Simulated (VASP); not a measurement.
# Ni5C2 in VASP: single point with r2SCAN+rVV10

Aim: the single point of Ni5C2 with r2SCAN+rVV10.

All numbers are computed with VASP 6.6.1; they aren't measurements. Logs are shortened: lines on timing, memory, paths and dates and some standing lists are left out, and cuts for length are marked.

**1. The cell of the first run**

The cell holds a slab with vacuum, 7 atoms: a = 2.492 Å, b = 2.492 Å, c = 24.136 Å, α = 90.00°, β = 90.00°, γ = 120.00°.

**2. Single point, r2SCAN+rVV10, collinear spin, ferromagnetic start**

File INCAR:

```
SYSTEM = Ni5C2
ALGO = Normal ; BPARAM = 11.95
CPARAM = 0.0093 ; EDIFF = 1E-7
ENCUT = 520 ; ISIF = 2
ISMEAR = -1 ; ISPIN = 2
IVDW_NL = 2 ; LASPH = .TRUE.
LCHARG = .FALSE. ; LMAXMIX = 4
LMIXTAU = .TRUE. ; LORBIT = 11
LREAL = .FALSE. ; LUSE_VDW = .TRUE.
LWAVE = .FALSE. ; MAGMOM = 1 1 1 1 1 0 0
METAGGA = R2SCAN ; NELM = 100
PREC = Accurate ; SIGMA = 0.05
```

File KPOINTS:

```
k-points
0
G
  12 12 1
  0 0 0
```

File POSCAR:

```
Ni5C2
1.0
    2.4920000000      0.0000000000      0.0000000000
   -1.2460000000      2.1581353062      0.0000000000
    0.0000000000      0.0000000000     24.1360000000
Ni C
5 2
Direct
    0.0000000000      0.0000000000      0.2693072589
    0.3333333333      0.6666666667      0.3535797149
    0.6666666667      0.3333333333      0.4378521710
    0.0000000000      0.0000000000      0.5221246271
    0.3333333333      0.6666666667      0.6063970832
    0.3333333333      0.6666666667      0.7306927411
    0.6666666667      0.3333333333      0.7306927411
```

Potentials or basis: VASP PAW PBE potentials, release 64 (Ni, C).

Launch:

```bash
cat potpaw_PBE.64/Ni/POTCAR potpaw_PBE.64/C/POTCAR > POTCAR
mpirun -np 1 vasp_std > vasp.out
```

OUTCAR:

```text
SYSTEM = Ni5C2
   BPARAM = 11.95
   EDIFF = 1E-7
   ENCUT = 520
   ISIF = 2
   ISMEAR = -1
   ISPIN = 2
   IVDW_NL = 2
   LASPH = .TRUE.
   LORBIT = 11
   LREAL = .FALSE.
   METAGGA = R2SCAN
   NELM = 100
   PREC = Accurate

 ion  position               nearest neighbor table
   1  0.000  0.000  0.269-   2 2.49   2 2.49   2 2.49
   2  0.333  0.667  0.354-   1 2.49   1 2.49   1 2.49   3 2.49   3 2.49   3 2.49
   3  0.667  0.333  0.438-   2 2.49   4 2.49   2 2.49   4 2.49   4 2.49   2 2.49
   4  0.000  0.000  0.522-   3 2.49   5 2.49   3 2.49   5 2.49   3 2.49   5 2.49
   5  0.333  0.667  0.606-   4 2.49   4 2.49   4 2.49
   6  0.333  0.667  0.731-   7 1.44   7 1.44   7 1.44
   7  0.667  0.333  0.731-   6 1.44   6 1.44   6 1.44

  LATTYP: Found a hexagonal cell.
 ALAT       =     2.4920000000
 C/A-ratio  =     9.6853932584

  Lattice vectors:

 A1 = (   2.4920000000,   0.0000000000,   0.0000000000)
 A2 = (  -1.2460000000,   2.1581353062,   0.0000000000)
 A3 = (   0.0000000000,   0.0000000000,  24.1360000000)

Analysis of symmetry for initial positions (statically):
=====================================================================
 Subroutine PRICEL returns:
 Original cell was already a primitive cell.

 Routine SETGRP: Setting up the symmetry group for a
 hexagonal supercell.

 Subroutine GETGRP returns: Found  6 space group operations
 (whereof  6 operations were pure point group operations)
 out of a pool of 24 trial point group operations.

The static configuration has the point symmetry C_3v.

Analysis of symmetry for dynamics (positions and initial velocities):
=====================================================================
 Subroutine PRICEL returns:
 Original cell was already a primitive cell.

 Routine SETGRP: Setting up the symmetry group for a
 hexagonal supercell.

 Subroutine GETGRP returns: Found  6 space group operations
 (whereof  6 operations were pure point group operations)
 out of a pool of 24 trial point group operations.

The dynamic configuration has the point symmetry C_3v.

Analysis of structural, dynamic, and magnetic symmetry:
=====================================================================
 Subroutine PRICEL returns:
 Original cell was already a primitive cell.

 Routine SETGRP: Setting up the symmetry group for a
 hexagonal supercell.

 Subroutine GETGRP returns: Found  6 space group operations
 (whereof  6 operations were pure point group operations)
 out of a pool of 24 trial point group operations.

The overall configuration has the point symmetry C_3v.

 Subroutine INISYM returns: Found  6 space group operations
 (whereof  6 operations are pure point group operations),
 and found     1 'primitive' translations

----------------------------------------------------------------------------------------

                                     Primitive cell

  volume of cell :     129.8052

  direct lattice vectors                    reciprocal lattice vectors
     2.492000000  0.000000000  0.000000000     0.401284109  0.231681488  0.000000000
    -1.246000000  2.158135306  0.000000000     0.000000000  0.463362977  0.000000000
     0.000000000  0.000000000 24.136000000     0.000000000  0.000000000  0.041431886

  length of vectors
     2.492000000  2.492000000 24.136000000     0.463362977  0.463362977  0.041431886

  position of ions in fractional coordinates (direct lattice)
     0.000000000  0.000000000  0.269307259
     0.333333333  0.666666667  0.353579715
     0.666666667  0.333333333  0.437852171
     0.000000000  0.000000000  0.522124627
     0.333333333  0.666666667  0.606397083
     0.333333333  0.666666667  0.730692741
     0.666666667  0.333333333  0.730692741

  ion indices of the primitive-cell ions
   primitive index   ion index
                 1           1
                 2           2
                 3           3
                 4           4
                 5           5
                 6           6
[... 33 lines left out ...]
  0.250000  0.000000  0.000000      6.000000
  0.333333  0.000000  0.000000      6.000000
  0.416667  0.000000  0.000000      6.000000
[... 11 lines left out ...]
  0.333333  0.250000  0.000000     12.000000
  0.333333  0.333333  0.000000      2.000000
   k-points           NKPTS =     19   k-points in BZ     NKDIM =     19   number of bands    NBANDS=     37
   number of dos      NEDOS =    301   number of ions     NIONS =      7
   total plane-waves  NPLWV =  72000
   dimension x,y,z NGX =    20 NGY =   20 NGZ =  180
   dimension x,y,z NGXF=    40 NGYF=   40 NGZF=  360
   ions per type =               5   2
   NGX,Y,Z   is equivalent  to a cutoff of  13.34, 13.34, 12.40 a.u.
   NGXF,Y,Z  is equivalent  to a cutoff of  26.68, 26.68, 24.80 a.u.
 SYSTEM =  Ni5C2
   PREC   = accura    normal or accurate (medium, high low for compatibility)
   ISTART =      0    job   : 0-new  1-cont  2-samecut
   ICHARG =      2    charge: 1-file 2-atom 10-const
   ISPIN  =      2    spin polarized calculation?
   LNONCOLLINEAR =      F non collinear calculations
   LSORBIT =      F    spin-orbit coupling
   LASPH  =      T    aspherical Exc in radial PAW
   ENCUT  =  520.0 eV  38.22 Ry    6.18 a.u.   4.63  4.63 44.88*2*pi/ulx,y,z
   NELM   =    100;   NELMIN=  2; NELMDL= -5     # of ELM steps
   EDIFF  = 0.1E-06   stopping-criterion for ELM
   LREAL  =      F    real-space projection
   EDIFFG = 0.1E-05   stopping-criterion for IOM
   NSW    =      0    number of steps for IOM
   IBRION =     -1    ionic relax: 0-MD 1-quasi-New 2-CG
   NFREE  =      0    steps in history (QN), initial steepest desc. (CG)
   ISIF   =      2    stress and relaxation
   ISYM   =      2    0-nonsym 1-usesym 2-fastsym
   POTIM  = 0.5000    time-step for ionic-motion
   TEBEG  =    0.0;   TEEND  =   0.0 temperature during run
   PSTRESS=    0.0 pullay stress
   NELECT =      58.0000    total number of electrons
   NUPDOWN=      -1.0000    fix difference up-down
   EMIN   =  10.00;   EMAX   =-10.00  energy-range for DOS
   EFERMI =   0.00;   METHOD = LEGACY
   ISMEAR =    -1;   SIGMA  =   0.05  broadening in eV -4-tet -1-fermi 0-gaus
   EFERMI_NEDOS =   21; number of points for ismear=-14 and -15
   IALGO  =     38    algorithm
   IMIX   =      4    mixing-type and parameters
     AMIX     =   0.40;   BMIX     =  1.00
     AMIX_MAG =   1.60;   BMIX_MAG =  1.00
  volume/ion in A,a.u.               =      18.54       125.14
  Fermi-wavevector in a.u.,A,eV,Ry     =   1.251565  2.365115 21.312378  1.566416
  Thomas-Fermi vector in A             =   2.385507
   LORBIT       =     11    0 simple, 1 ext, 2 COOP (PROOUT), +10 PAW based schemes
   METAGGA = R2SCAN    functional components
   LHFCALC =     F    Hartree Fock is set to
   AEXX    =    0.0000 exact exchange contribution
   IVDW_NL    =     2    kernel type
   BPARAM     =11.9500
   IVDW    =     0    specifies the selected vdW correction
   LEPSILON=     F    determine dielectric tensor
   LRPA    =     F    only Hartree local field effects (RPA)
 spin polarized calculation
  energy-cutoff  :      520.00
  volume of cell :      129.81
 maximum number of plane-waves:      3531
 NGX is ok and might be reduce to    20
   NGX =  9   NGY =  9   NGZ = 89

 number of electron      58.0000015 magnetization       3.8226347

 Free energy of the ion-electron system (eV)
  ---------------------------------------------------
  ext. energy  EPLUGINS =         0.00000000
  ---------------------------------------------------
  free energy    TOTEN  =       -76.59375153 eV

  energy without entropy =      -76.55242204  energy(sigma->0) =      -76.57308679

 E-fermi :   2.6737     XC(G=0):  -8.2047

 val. band max:        2.6717636610   @ k =   0.0833  -0.0000   0.0000
 cond. band min:       2.6759272521   @ k =   0.1667   0.1667   0.0000
 fundamental gap:      0.0041635911
 Fermi energy:         2.6736963928

 spin component 1

 k-point     1 :       0.0000    0.0000    0.0000
  band No.  band energies     occupation
      1     -18.3177      1.00000
      2      -6.4405      1.00000
      3      -5.9960      1.00000
      4      -5.3701      1.00000
      5      -4.0258      1.00000
      6      -2.9437      1.00000
[... 749 lines left out ...]
     36       8.4811      0.00000
     37       9.6271      0.00000
 Fermi energy:         2.6736963928

 spin component 2

 k-point     1 :       0.0000    0.0000    0.0000
  band No.  band energies     occupation
      1     -18.3131      1.00000
      2      -6.7000      1.00000
      3      -6.0638      1.00000
      4      -5.5748      1.00000
      5      -4.1816      1.00000
      6      -2.8152      1.00000
[... 749 lines left out ...]
     36       8.7901      0.00000
     37      10.0129      0.00000

------------------------ aborting loop because EDIFF is reached ----------------------------------------

  FORCE on cell =-STRESS in cart. coord.  units (eV):
  Direction    XX          YY          ZZ          XY          YZ          ZX
  --------------------------------------------------------------------------------------
  -------------------------------------------------------------------------------------
  Total       -5.8230383     -5.8230383     -2.8734147      0.0000000      0.0000000      0.0000000
  in kB      -71.8734060    -71.8734060    -35.4663822      0.0000000      0.0000000      0.0000000
  external PRESSURE =     -59.7377314 kB  Pullay stress =       0.0000000 kB

 VOLUME and BASIS-vectors are now :
 -----------------------------------------------------------------------------
  energy-cutoff  :      520.00
  volume of cell :      129.81
      direct lattice vectors                 reciprocal lattice vectors
     2.492000000  0.000000000  0.000000000     0.401284109  0.231681488  0.000000000
    -1.246000000  2.158135306  0.000000000     0.000000000  0.463362977  0.000000000
     0.000000000  0.000000000 24.136000000     0.000000000  0.000000000  0.041431886

 POSITION                                       TOTAL-FORCE (eV/Angst)
 -----------------------------------------------------------------------------------
      0.00000      0.00000      6.50000         0.000000     -0.000000      0.376416
     -0.00000      1.43876      8.53400        -0.000000     -0.000000     -0.149920
      1.24600      0.71938     10.56800        -0.000000      0.000000      0.011874
      0.00000      0.00000     12.60200         0.000000     -0.000000      0.144119
     -0.00000      1.43876     14.63600         0.000000     -0.000000     -0.351318
     -0.00000      1.43876     17.63600         0.000000     -0.000000     -0.041667
      1.24600      0.71938     17.63600        -0.000000      0.000000      0.010496
 -----------------------------------------------------------------------------------
    total drift:                                0.000004     -0.000003     -0.013803

  FREE ENERGIE OF THE ION-ELECTRON SYSTEM (eV)
  ---------------------------------------------------
  free  energy   TOTEN  =       -76.5937515336 eV

  energy  without entropy=      -76.5524220406  energy(sigma->0) =      -76.57308679

 total charge

# of ion       s       p       d       tot
------------------------------------------
    1        0.504   0.399   8.294   9.197
    2        0.509   0.516   8.291   9.316
    3        0.511   0.512   8.322   9.346
    4        0.509   0.516   8.289   9.314
    5        0.504   0.402   8.312   9.218
    6        0.867   1.746   0.000   2.613
    7        0.869   1.739   0.000   2.607
--------------------------------------------------
tot          4.272   5.830  41.508  51.610

 magnetization (x)

# of ion       s       p       d       tot
------------------------------------------
    1       -0.007  -0.039   0.854   0.808
    2       -0.007  -0.046   0.874   0.821
    3       -0.014  -0.049   0.755   0.692
    4       -0.007  -0.046   0.880   0.828
    5       -0.006  -0.039   0.829   0.784
    6       -0.001  -0.009   0.000  -0.010
    7        0.001   0.012   0.000   0.014
--------------------------------------------------
tot         -0.040  -0.215   4.191   3.936
```

It took 32 min on 1 thread of Intel Xeon 6975P-C (Granite Rapids), shared host; peak memory 0.71 GiB.

What came out:

| Item | Value |
| --- | --- |
| Free energy | -76.5938 eV |
| Largest force | 0.376 eV/Å |
| Net moment | 3.82 μB per cell |
| Site moments | Ni +0.81, +0.82, +0.69, +0.83, +0.78; C -0.01, +0.01 μB |
| Valence electrons inside the program's atomic spheres | Ni 9.20, 9.32, 9.35, 9.31, 9.22; C 2.61 |

Forces in eV/Å, atoms in the order of the input:
```
Ni   0.000  0.000  0.376
Ni   0.000  0.000 -0.150
Ni   0.000  0.000  0.012
Ni   0.000  0.000  0.144
Ni   0.000  0.000 -0.351
C    0.000  0.000 -0.042
C    0.000  0.000  0.010
```

Levels at points of the mesh, in eV from the Fermi level:
Spin up:
```csv
k point,band 29,band 30,band 31,band 32,band 33,band 34
"(0.00, 0.00, 0.00)",-1.39,-1.22,-1.22,-1.12,-1.12,-0.61
"(0.50, 0.00, 0.00)",-0.87,0.14,0.97,1.52,2.14,2.45
```
Spin down:
```csv
k point,band 23,band 24,band 25,band 26,band 27,band 28,band 29,band 30,band 31,band 32
"(0.00, 0.00, 0.00)",-1.29,-0.86,-0.86,-0.76,-0.76,-0.63,-0.63,-0.28,-0.01,-0.01
"(0.50, 0.00, 0.00)",-0.34,0.26,0.33,0.36,0.46,0.53,0.57,0.61,1.18,1.80
```

Caveat: the PAW data sets were made with another functional, which shifts forces and pressure a little.
